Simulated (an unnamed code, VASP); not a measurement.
One calculation of Cd2H2Se, two programs

```
Se H Cd
1.0
     3.75395    0.00000    0.00000
    -1.87698    3.25102    0.00000
     0.00000    0.00000    6.64332
Se H Cd
1 2 2
Direct
  0.00000 0.00000 0.00000
  0.33330 0.66670 0.62000
  0.66670 0.33330 0.38000
  0.33330 0.66670 0.29000
  0.66670 0.33330 0.71000
```

Alike in both runs: task single point; functional PBEsol; k mesh 10 × 10 × 5; no spin polarisation.

|  | VASP | unnamed code |
| --- | --- | --- |
| version | VASP 6.6.1 | unnamed code |
| potentials or method | VASP PAW PBE potentials, release 64 (Se, H, Cd) | PAW plane waves |
| plane-wave cutoff (eV) | 500 | 420 |
| occupations | fermi-dirac, width 0.1 eV | fermi-dirac |
| valence electrons in the cell | 32 | 58 |

VASP gave:

* pressure (GPa): -3.7
* traceless stress, the component that is largest in VASP (GPa): -4.12
* rms of the force components (eV/Å): 0.130

**Question.** What did the unnamed code give for the same quantities?

**Answer.** Pressure (GPa): -4.0; traceless stress, the component that is largest in VASP (GPa): -4.16; rms of the force components (eV/Å): 0.134.

VASP's potentials were made for PBE, not for PBEsol. Atom by atom the forces differ by 0.005 eV/Å (rms over components). VASP's potentials hold 32 valence electrons a cell and the unnamed code's 58, so a difference there can come from the potentials and not from the codes. The unnamed code's warnings: structure snapped to symmetry.
